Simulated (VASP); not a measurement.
# Ge in VASP: single point with LDA

Aim: the single point of Ge with LDA.

Program: VASP 6.6.1. These are calculated values, not measurements. Logs are shortened: lines on timing, memory, paths and dates and some standing lists are left out, and cuts for length are marked.

## Step 1: The cell of the first run

The cell holds a slab with vacuum, 2 atoms: a = 3.895 Å, b = 3.895 Å, c = 28.000 Å, α = 90.00°, β = 90.00°, γ = 120.00°.

## Step 2: Single point, LDA

File INCAR:

```
ALGO = Normal
DIPOL = 0.5 0.5 0.500
EDIFF = 1E-6
ENCUT = 410
GGA_COMPAT = False
IDIPOL = 3
ISIF = 2
ISMEAR = 0
LASPH = True
LCHARG = False
LDIPOL = True
LREAL = False
LWAVE = False
NBANDS = 21
NELM = 120
NELMDL = -8
PREC = Accurate
SIGMA = 0.1
```

File KPOINTS:

```
k-points
0
Gamma
  12 12 1
```

File POSCAR:

```
Ge
1.0
    3.8950000000      0.0000000000      0.0000000000
   -1.9475000000      3.3731689477      0.0000000000
    0.0000000000      0.0000000000     28.0000000000
Ge
2
Direct
    0.3333333333      0.6666666667      0.5000000000
    0.6666666667      0.3333333333      0.5000000000
```

Potentials or basis: VASP PAW LDA potentials, release 64 (Ge_d).

Started as:

```bash
cat potpaw_LDA.64/Ge_d/POTCAR > POTCAR
mpirun -np 1 vasp_std > vasp.out
```

OUTCAR:

```text
EDIFF = 1E-6
   ENCUT = 410
   ISIF = 2
   ISMEAR = 0
   LASPH = True
   LREAL = False
   NELM = 120
   NELMDL = -8
   PREC = Accurate

 ion  position               nearest neighbor table
   1  0.333  0.667  0.500-   2 2.25   2 2.25   2 2.25
   2  0.667  0.333  0.500-   1 2.25   1 2.25   1 2.25

  LATTYP: Found a hexagonal cell.
 ALAT       =     3.8950000000
 C/A-ratio  =     7.1887034660

  Lattice vectors:

 A1 = (   3.8950000000,   0.0000000000,   0.0000000000)
 A2 = (  -1.9475000000,   3.3731689477,   0.0000000000)
 A3 = (   0.0000000000,   0.0000000000,  28.0000000000)

Analysis of symmetry for initial positions (statically):
=====================================================================
 Subroutine PRICEL returns:
 Original cell was already a primitive cell.

 Routine SETGRP: Setting up the symmetry group for a
 hexagonal supercell.

 Subroutine GETGRP returns: Found 24 space group operations
 (whereof 24 operations were pure point group operations)
 out of a pool of 24 trial point group operations.

The static configuration has the point symmetry D_6h.

Analysis of symmetry for dynamics (positions and initial velocities):
=====================================================================
 Subroutine PRICEL returns:
 Original cell was already a primitive cell.

 Routine SETGRP: Setting up the symmetry group for a
 hexagonal supercell.

 Subroutine GETGRP returns: Found 24 space group operations
 (whereof 24 operations were pure point group operations)
 out of a pool of 24 trial point group operations.

The dynamic configuration has the point symmetry D_6h.

 Subroutine INISYM returns: Found 24 space group operations
 (whereof 24 operations are pure point group operations),
 and found     1 'primitive' translations

----------------------------------------------------------------------------------------

                                     Primitive cell

  volume of cell :     367.8778

  direct lattice vectors                    reciprocal lattice vectors
     3.895000000  0.000000000  0.000000000     0.256739409  0.148228567  0.000000000
    -1.947500000  3.373168948  0.000000000     0.000000000  0.296457134  0.000000000
     0.000000000  0.000000000 28.000000000     0.000000000  0.000000000  0.035714286

  length of vectors
     3.895000000  3.895000000 28.000000000     0.296457134  0.296457134  0.035714286

  position of ions in fractional coordinates (direct lattice)
     0.333333333  0.666666667  0.500000000
     0.666666667  0.333333333  0.500000000

  ion indices of the primitive-cell ions
   primitive index   ion index
                 1           1
                 2           2

----------------------------------------------------------------------------------------

 KPOINTS: k-points

Automatic generation of k-mesh.
 Grid dimensions read from file:
 generate k-points for:   12   12    1

 Generating k-lattice:

  Cartesian coordinates                     Fractional coordinates (reciprocal lattice)
     0.021394951  0.012352381  0.000000000     0.083333333  0.000000000  0.000000000
     0.000000000  0.024704761  0.000000000     0.000000000  0.083333333  0.000000000
     0.000000000  0.000000000  0.035714286     0.000000000  0.000000000  1.000000000

  Length of vectors
     0.024704761  0.024704761  0.035714286

  Shift w.r.t. Gamma in fractional coordinates (k-lattice)
     0.000000000  0.000000000  0.000000000

 Subroutine IBZKPT returns following result:
 ===========================================

 Found     19 irreducible k-points:

 Following reciprocal coordinates:
            Coordinates               Weight
  0.000000  0.000000  0.000000      1.000000
  0.083333 -0.000000  0.000000      6.000000
  0.166667 -0.000000  0.000000      6.000000
  0.250000 -0.000000  0.000000      6.000000
  0.333333 -0.000000  0.000000      6.000000
  0.416667 -0.000000  0.000000      6.000000
[... 11 lines left out ...]
  0.333333  0.250000  0.000000     12.000000
  0.333333  0.333333  0.000000      2.000000
   k-points           NKPTS =     19   k-points in BZ     NKDIM =     19   number of bands    NBANDS=     21
   number of dos      NEDOS =    301   number of ions     NIONS =      2
   total plane-waves  NPLWV = 150528
   dimension x,y,z NGX =    28 NGY =   28 NGZ =  192
   dimension x,y,z NGXF=    56 NGYF=   56 NGZF=  384
   ions per type =               2
   NGX,Y,Z   is equivalent  to a cutoff of  11.95, 11.95, 11.40 a.u.
   NGXF,Y,Z  is equivalent  to a cutoff of  23.90, 23.90, 22.80 a.u.
 SYSTEM =  unknown system
   PREC   = accura    normal or accurate (medium, high low for compatibility)
   ISTART =      0    job   : 0-new  1-cont  2-samecut
   ICHARG =      2    charge: 1-file 2-atom 10-const
   ISPIN  =      1    spin polarized calculation?
   LNONCOLLINEAR =      F non collinear calculations
   LSORBIT =      F    spin-orbit coupling
   LASPH  =      T    aspherical Exc in radial PAW
   ENCUT  =  410.0 eV  30.13 Ry    5.49 a.u.   6.43  6.43 46.23*2*pi/ulx,y,z
   NELM   =    120;   NELMIN=  2; NELMDL= -8     # of ELM steps
   EDIFF  = 0.1E-05   stopping-criterion for ELM
   LREAL  =      F    real-space projection
   EDIFFG = 0.1E-04   stopping-criterion for IOM
   NSW    =      0    number of steps for IOM
   IBRION =     -1    ionic relax: 0-MD 1-quasi-New 2-CG
   NFREE  =      0    steps in history (QN), initial steepest desc. (CG)
   ISIF   =      2    stress and relaxation
   ISYM   =      2    0-nonsym 1-usesym 2-fastsym
   POTIM  = 0.5000    time-step for ionic-motion
   TEBEG  =    0.0;   TEEND  =   0.0 temperature during run
   PSTRESS=    0.0 pullay stress
   NELECT =      28.0000    total number of electrons
   NUPDOWN=      -1.0000    fix difference up-down
   EMIN   =  10.00;   EMAX   =-10.00  energy-range for DOS
   EFERMI =   0.00;   METHOD = LEGACY
   ISMEAR =     0;   SIGMA  =   0.10  broadening in eV -4-tet -1-fermi 0-gaus
   EFERMI_NEDOS =   21; number of points for ismear=-14 and -15
   IALGO  =     38    algorithm
   IMIX   =      4    mixing-type and parameters
     AMIX     =   0.40;   BMIX     =  1.00
     AMIX_MAG =   1.60;   BMIX_MAG =  1.00
  volume/ion in A,a.u.               =     183.94      1241.28
  Fermi-wavevector in a.u.,A,eV,Ry     =   0.693787  1.311068  6.549038  0.481341
  Thomas-Fermi vector in A             =   1.776099
   LORBIT       =      0    0 simple, 1 ext, 2 COOP (PROOUT), +10 PAW based schemes
   GGA     = CA    functional components
   LHFCALC =     F    Hartree Fock is set to
   AEXX    =    0.0000 exact exchange contribution
   IVDW    =     0    specifies the selected vdW correction
   LEPSILON=     F    determine dielectric tensor
   LRPA    =     F    only Hartree local field effects (RPA)
 non-spin polarized calculation
 Gauss-broadening in eV      SIGMA  =   0.10
  energy-cutoff  :      410.00
  volume of cell :      367.88
 maximum number of plane-waves:      6997
 NGX is ok and might be reduce to    28

 number of electron      27.9999976 magnetization

 dipolmoment           0.000000      0.000000      0.000000 electrons x Angstroem

 Free energy of the ion-electron system (eV)
  ---------------------------------------------------
  ext. energy  EPLUGINS =         0.00000000
  ---------------------------------------------------
  free energy    TOTEN  =        -8.88141199 eV

  energy without entropy =       -8.88003259  energy(sigma->0) =       -8.88072229

 E-fermi :  -3.4520     XC(G=0):  -1.7084

 val. band max:       -3.5690212331   @ k =   0.0000   0.0000   0.0000
 cond. band min:      -3.4069709554   @ k =   0.3333   0.3333   0.0000
 fundamental gap:      0.1620502778
 Fermi energy:        -3.4519764331

 k-point     1 :       0.0000    0.0000    0.0000
  band No.  band energies     occupation
      1     -28.8628      2.00000
      2     -28.8132      2.00000
      3     -28.8132      2.00000
      4     -28.7445      2.00000
      5     -28.7445      2.00000
      6     -28.5870      2.00000
[... 13 lines left out ...]
     20       1.1854      0.00000
     21       1.5984      0.00000

 k-point     2 :       0.0833   -0.0000    0.0000
  band No.  band energies     occupation
      1     -28.8657      2.00000
      2     -28.8313      2.00000
      3     -28.8262      2.00000
      4     -28.7462      2.00000
      5     -28.7420      2.00000
      6     -28.5709      2.00000
[... 13 lines left out ...]
     20       1.2773      0.00000
     21       1.6890      0.00000

 k-point     3 :       0.1667   -0.0000    0.0000
  band No.  band energies     occupation
      1     -28.8868      2.00000
      2     -28.8705      2.00000
      3     -28.8393      2.00000
      4     -28.7508      2.00000
      5     -28.7348      2.00000
      6     -28.5394      2.00000
[... 13 lines left out ...]
     20       1.3930      0.00000
     21       1.5528      0.00000

 k-point     4 :       0.2500   -0.0000    0.0000
  band No.  band energies     occupation
      1     -28.9243      2.00000
      2     -28.9113      2.00000
      3     -28.8373      2.00000
      4     -28.7568      2.00000
      5     -28.7237      2.00000
      6     -28.5392      2.00000
[... 13 lines left out ...]
     20       2.0159      0.00000
     21       2.4125      0.00000

 k-point     5 :       0.3333   -0.0000    0.0000
  band No.  band energies     occupation
      1     -28.9581      2.00000
      2     -28.9446      2.00000
      3     -28.8319      2.00000
      4     -28.7625      2.00000
      5     -28.7109      2.00000
      6     -28.5542      2.00000
[... 13 lines left out ...]
     20       3.0362      0.00000
     21       3.2301      0.00000

 k-point     6 :       0.4167   -0.0000    0.0000
  band No.  band energies     occupation
      1     -28.9804      2.00000
      2     -28.9659      2.00000
      3     -28.8273      2.00000
      4     -28.7665      2.00000
      5     -28.6999      2.00000
      6     -28.5669      2.00000
[... 13 lines left out ...]
     20       3.7881      0.00000
     21       3.8335      0.00000

 k-point     7 :       0.5000   -0.0000    0.0000
  band No.  band energies     occupation
      1     -28.9882      2.00000
      2     -28.9731      2.00000
      3     -28.8255      2.00000
      4     -28.7679      2.00000
      5     -28.6953      2.00000
      6     -28.5722      2.00000
[... 13 lines left out ...]
     20       4.1206      0.00000
     21       4.4844      0.00000
[... 171 lines left out ...]
      1     -29.0299      2.00000
      2     -28.9117      2.00000
      3     -28.8403      2.00000
      4     -28.7736      2.00000
      5     -28.6821      2.00000
      6     -28.5841      2.00000
[... 13 lines left out ...]
     20       3.5940      0.00000
     21       3.7529      0.00000

 k-point    16 :       0.4167    0.1667    0.0000
  band No.  band energies     occupation
      1     -29.0384      2.00000
      2     -28.9154      2.00000
      3     -28.8386      2.00000
      4     -28.7753      2.00000
      5     -28.6749      2.00000
      6     -28.5917      2.00000
[... 13 lines left out ...]
     20       4.3940      0.00000
     21       4.6800      0.00000

 k-point    17 :       0.2500    0.2500    0.0000
  band No.  band energies     occupation
      1     -29.0366      2.00000
      2     -28.8940      2.00000
      3     -28.8496      2.00000
      4     -28.7752      2.00000
      5     -28.6775      2.00000
      6     -28.5884      2.00000
[... 13 lines left out ...]
     20       3.4952      0.00000
     21       3.6614      0.00000

 k-point    18 :       0.3333    0.2500    0.0000
  band No.  band energies     occupation
      1     -29.0533      2.00000
      2     -28.8897      2.00000
      3     -28.8527      2.00000
      4     -28.7789      2.00000
      5     -28.6589      2.00000
      6     -28.6075      2.00000
[... 13 lines left out ...]
     20       4.1952      0.00000
     21       4.3462      0.00000

 k-point    19 :       0.3333    0.3333    0.0000
  band No.  band energies     occupation
      1     -29.0614      2.00000
      2     -28.8695      2.00000
      3     -28.8695      2.00000
      4     -28.7808      2.00000
      5     -28.6331      2.00000
      6     -28.6331      2.00000
[... 13 lines left out ...]
     20       3.9127      0.00000
     21       3.9127      0.00000

------------------------ aborting loop because EDIFF is reached ----------------------------------------

 vacuum level on the upper side and lower side of the slab       (xc-potential included)        -0.007        -0.007

  FORCE on cell =-STRESS in cart. coord.  units (eV):
  Direction    XX          YY          ZZ          XY          YZ          ZX
  --------------------------------------------------------------------------------------
  -------------------------------------------------------------------------------------
  Total        2.5344495      2.5344495     -0.1085587      0.0000000      0.0000000      0.0000000
  in kB       11.0380064     11.0380064     -0.4727936      0.0000000      0.0000000      0.0000000
  external PRESSURE =       7.2010731 kB  Pullay stress =       0.0000000 kB

 VOLUME and BASIS-vectors are now :
 -----------------------------------------------------------------------------
  energy-cutoff  :      410.00
  volume of cell :      367.88
      direct lattice vectors                 reciprocal lattice vectors
     3.895000000  0.000000000  0.000000000     0.256739409  0.148228567  0.000000000
    -1.947500000  3.373168948  0.000000000     0.000000000  0.296457134  0.000000000
     0.000000000  0.000000000 28.000000000     0.000000000  0.000000000  0.035714286

 POSITION                                       TOTAL-FORCE (eV/Angst)
 -----------------------------------------------------------------------------------
     -0.00000      2.24878     14.00000         0.000000     -0.000000      0.000000
      1.94750      1.12439     14.00000        -0.000000      0.000000      0.000000
 -----------------------------------------------------------------------------------
    total drift:                                0.000000      0.000000      0.000000

  FREE ENERGIE OF THE ION-ELECTRON SYSTEM (eV)
  ---------------------------------------------------
  free  energy   TOTEN  =        -8.8814119927 eV

  energy  without entropy=       -8.8800325865  energy(sigma->0) =       -8.88072229

 vacuum level on the upper side and lower side of the slab         1.155         1.155
```

Wall time 3.9 min (1 thread of Intel Xeon (Emerald Rapids), shared host); peak memory 0.32 GiB.

What came out:

```yaml
Free_energy: -8.8814 eV
Band_gap_on_the_k_mesh: zero (bands 14 and 15 overlap by 0.16 eV)
```

The gap in the log of VASP goes by the Fermi energy; the results here count the filled bands.